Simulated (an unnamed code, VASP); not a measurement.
# CdSn2O3 in VASP and in the unnamed code

INCAR

```
PREC = Accurate
ENCUT = 600
EDIFF = 1E-7
ISMEAR = 0
SIGMA = 0.1
LREAL = F
LASPH = T
NELM = 80
ALGO = Normal
ISIF = 3
LWAVE = F
LCHARG = F
GGA = PE
IBRION = 2
NSW = 100
EDIFFG = -0.01
```

File KPOINTS:

```
Automatic mesh
0
Gamma
  6 6 12
```

The input POSCAR:

```
CdSn2O3
1.0
    3.8703429004     -4.9866560377      0.0000000000
    3.8703429004      4.9866560377      0.0000000000
    0.0000000000      0.0000000000      3.2455162865
Cd Sn O
1 2 3
Direct
    0.0000000000      0.0000000000      0.5000000000
    0.5000000000      0.0000000000      0.0000000000
    0.0000000000      0.5000000000      0.0000000000
    0.8526472908      0.1473527092      0.0000000000
    0.1473527092      0.8526472908      0.0000000000
    0.5000000000      0.5000000000      0.5000000000
```

Input for the unnamed code:

```yaml
crystal:
  lattice:
    - [3.8703429004, -4.9866560377, 0.0]
    - [3.8703429004, 4.9866560377, 0.0]
    - [0.0, 0.0, 3.2455162865]
  atoms:
    - { symbol: Cd, position: [0.0, 0.0, 0.5] }
    - { symbol: Sn, position: [0.5, 0.0, 0.0] }
    - { symbol: Sn, position: [0.0, 0.5, 0.0] }
    - { symbol: O, position: [0.8526472908, 0.1473527092, 0.0] }
    - { symbol: O, position: [0.1473527092, 0.8526472908, 0.0] }
    - { symbol: O, position: [0.5, 0.5, 0.5] }
basis:
  ecutwfc: 420
kpoints:
  mp_grid: { grid: [6, 6, 12] }
hamiltonian:
  xc: pbe
scf:
  occupations: { method: gaussian, width: 0.1 }
output:
  forces: true
  stress: true
  eigenvalues: true
  write_density: true
  write_potential: true
  elf: true
  volumetric_format: npy
relax:
  adjacent_minimum: "off"
  f_tol: 0.01
  max_steps: 80
  cell: { stress_tol: 0.05 }
```

Alike in both runs: task relaxation of cell and atoms; functional PBE; k mesh 6 × 6 × 12; occupations gaussian, width 0.1 eV; no spin polarisation.

```csv
,VASP,unnamed code
version,VASP 6.6.1,unnamed code
potentials or method,"VASP PAW PBE potentials, release 64 (Cd, Sn_d, O)","scalar-relativistic, plane waves, PAW"
plane-wave cutoff (eV),600,420
valence electrons in the cell,58,66
```

The unnamed code gave:

```
gap on the k mesh at the Fermi level, each at its own relaxed structure (eV)  : none
relaxed volume (Å³/atom)                                                      : 20.87
relaxed length of the cell vector where the two differ most in proportion (Å) : 3.262
```

Which values does VASP return?

gap on the k mesh at the Fermi level, each at its own relaxed structure (eV): none; relaxed volume (Å³/atom): 20.97; relaxed length of the cell vector where the two differ most in proportion (Å): 3.272.

A gap of «none» marks a metal or a gap that the smearing closes. VASP's potentials hold 58 valence electrons a cell and the unnamed code's 66, so a difference there can come from the potentials and not from the codes.

How long it took:

- unnamed code: 50 s of wall time on 1 thread of an Intel Xeon 6975P-C (Granite Rapids), started by `dft run input.yaml --threads 1 --pin off --max-ram 2560MiB --backend cpu --events-out ev --progress --plain --runs-dir out`.

Each run was timed once on a host shared with other jobs, which can slow it. The unnamed code's time covers its whole relaxation, of 4 steps. The unnamed code was a development build. These times show the scale of the cost.
